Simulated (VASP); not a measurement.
Here is a VASP 6.6.1 calculation.

Contents of INCAR:

```
SYSTEM = WS2
  PREC = Accurate
  ENCUT = 400
  EDIFF = 1E-6
  ISMEAR = 0
  SIGMA = 0.1
  LREAL = .FALSE.
  LASPH = .TRUE.
  NELM = 120
  ALGO = Normal
  ISIF = 2
  LWAVE = .FALSE.
  LCHARG = .FALSE.
  LDIPOL = .TRUE.
  IDIPOL = 3
  DIPOL = 0.5 0.5 0.253
  GGA = PE
  IVDW = 12
  NBANDS = 20
  GGA_COMPAT = .FALSE.
  NELMDL = -8
```

Contents of KPOINTS:

```
regular mesh
0
G
  12 12 1
  0 0 0
```

File POSCAR:

```
WS2
1.0
    3.2272146421      0.0000000000      0.0000000000
   -1.6136073210      2.7948498636      0.0000000000
    0.0000000000      0.0000000000     24.0544431946
W S
1 2
Direct
    0.0000000000      0.0000000000      0.2532948651
    0.3333333333      0.6666666667      0.3195141050
    0.6666666667      0.3333333333      0.1870756252
```

Potentials or basis: VASP PAW PBE potentials, release 64 (W_sv, S).

Command:

```sh
$ cat potpaw_PBE.64/W_sv/POTCAR potpaw_PBE.64/S/POTCAR > POTCAR
$ mpirun -np 1 vasp_std > vasp.out
```

Task: What does it give for the dispersion energy per atom?

Result: -0.296 eV.

Task: What does it give for the band gap on the k mesh?

Result: Zero (band 13 reaches -1.15 eV, above the bottom of band 14 at -2.36 eV).

Task: Predict the largest force.

Result: 0.466 eV/Å.

Forces in eV/Å, atoms in the order of the input:
```
W    0.000  0.000  0.000
S    0.000  0.000 -0.466
S    0.000  0.000  0.466
```

Caveat: spin-orbit coupling is left out, which moves the levels of the heavy elements.

The PBE+D3(BJ) single point behind this (3 atoms in its input) needed 2.6 min of wall time on one MPI rank of Intel Xeon 8259CL. The host was shared with other jobs, which can slow a run.
